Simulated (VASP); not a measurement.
Here is a VASP 6.6.1 calculation.

POSCAR

```
GaN
1.0
    0.0000000000      2.2535006075      2.2535006075
    2.2535006075      0.0000000000      2.2535006075
    2.2535006075      2.2535006075      0.0000000000
Ga N
1 1
Direct
    0.0000000000      0.0000000000      0.0000000000
    0.2500000000      0.2500000000      0.2500000000
```

Contents of INCAR.step1:

```
PREC     = Accurate       # precision mode
ENCUT    = 520            # plane-wave cutoff, eV
EDIFF    = 1E-5           # SCF threshold, eV
ISMEAR   = -1             # smearing method
SIGMA    = 0.05           # smearing width, eV
LREAL    = False          # projectors in reciprocal space
LASPH    = True           # aspherical terms in the spheres
NELM     = 100            # most SCF steps
ALGO     = Normal         # electronic algorithm
ISIF     = 2              # what is computed and relaxed
LWAVE    = True           # write WAVECAR
LCHARG   = False          # write CHGCAR
GGA      = PE             # functional
NBANDS   = 16             # bands
KPAR     = 2
```

File INCAR.step2:

```
PREC     = Accurate       # precision mode
ENCUT    = 520            # plane-wave cutoff, eV
EDIFF    = 1E-7           # SCF threshold, eV
ISMEAR   = -1             # smearing method
SIGMA    = 0.05           # smearing width, eV
LREAL    = False          # projectors in reciprocal space
LASPH    = True           # aspherical terms in the spheres
NELM     = 100            # most SCF steps
ALGO     = Normal         # electronic algorithm
ISIF     = 2              # what is computed and relaxed
LWAVE    = False          # write WAVECAR
LCHARG   = False          # write CHGCAR
GGA      = PE             # functional
LHFCALC  = True           # exact exchange
HFSCREEN = 0.2079         # screening, 1/A
PRECFOCK = Normal       
ISTART   = 1            
NBANDS   = 16             # bands
KPAR     = 2
```

Contents of KPOINTS:

```
Automatic mesh
0
Gamma
  8 8 8
```

Potentials or basis: VASP PAW PBE potentials, release 64 (Ga_d, N).

Command:

```bash
$ cat potpaw_PBE.64/Ga_d/POTCAR potpaw_PBE.64/N/POTCAR > POTCAR
$ cp INCAR.step1 INCAR
$ mpirun -np 2 vasp_std > vasp.out
$ cp INCAR.step2 INCAR
$ mpirun -np 2 vasp_std > vasp.out
```

Problem. Estimate the pressure.

Solution. -1.3 GPa.

Problem. What does it give for the band gap on the k mesh?

Solution. 2.97 eV.

Caveat: the PAW data sets were made with another functional, which shifts forces and pressure a little.

The HSE06 single point behind this (2 atoms in its input) took 34 min of wall time on 2 MPI ranks of Intel Xeon 6975P-C (Granite Rapids). The host was shared, so the time is rough.
